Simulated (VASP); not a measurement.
Input of a VASP 6.6.1 run:

INCAR

```
  PREC = Accurate
  ENCUT = 500
  EDIFF = 1E-6
  ISMEAR = 0
  SIGMA = 0.2
  LREAL = F
  LASPH = T
  NELM = 120
  ALGO = Normal
  ISIF = 2
  LWAVE = F
  LCHARG = F
  GGA = PE
  NBANDS = 46
  GGA_COMPAT = F
```

KPOINTS

```
regular mesh
0
Gamma
  3 3 3
```

POSCAR

```
Ge4S3
1.0
    5.3776038126      0.0000000000      0.0000000000
    0.0000000000      5.3776038126      0.0000000000
    0.0000000000      0.0000000000      5.3776038126
Ge S
4 3
Direct
    0.8041731499      0.8041731499      0.1958268501
    0.1958268501      0.8041731499      0.8041731499
    0.1958268501      0.1958268501      0.1958268501
    0.8041731499      0.1958268501      0.8041731499
    0.5000000000      0.0000000000      0.5000000000
    0.0000000000      0.5000000000      0.5000000000
    0.5000000000      0.5000000000      0.0000000000
```

Potentials or basis: VASP PAW PBE potentials, release 64 (Ge_d, S).

Launch:

```sh
$ cat potpaw_PBE.64/Ge_d/POTCAR potpaw_PBE.64/S/POTCAR > POTCAR
$ mpirun -np 1 vasp_std > vasp.out
```

Question: Estimate the band gap on the k mesh.

Answer: Zero (bands 37 and 38 overlap by 1.49 eV).

Question: Predict the pressure.

Answer: -0.2 GPa.

Question: What does it give for the largest force?

Answer: 0.018 eV/Å.

Forces on the atoms (eV/Å):
```
Ge  -0.011 -0.011  0.011
Ge   0.011 -0.011 -0.011
Ge   0.011  0.011  0.011
Ge  -0.011  0.011 -0.011
S    0.000  0.000  0.000
S    0.000  0.000  0.000
S    0.000  0.000  0.000
```

Caveat: the k points lie up to 0.39 Å⁻¹ apart, too coarse for converged energies and pressures of a metal.

Cost: the PBE single point behind this (7 atoms in its input) took 26 s of wall time on one MPI rank of Intel Xeon (Emerald Rapids). The host was shared with other jobs.
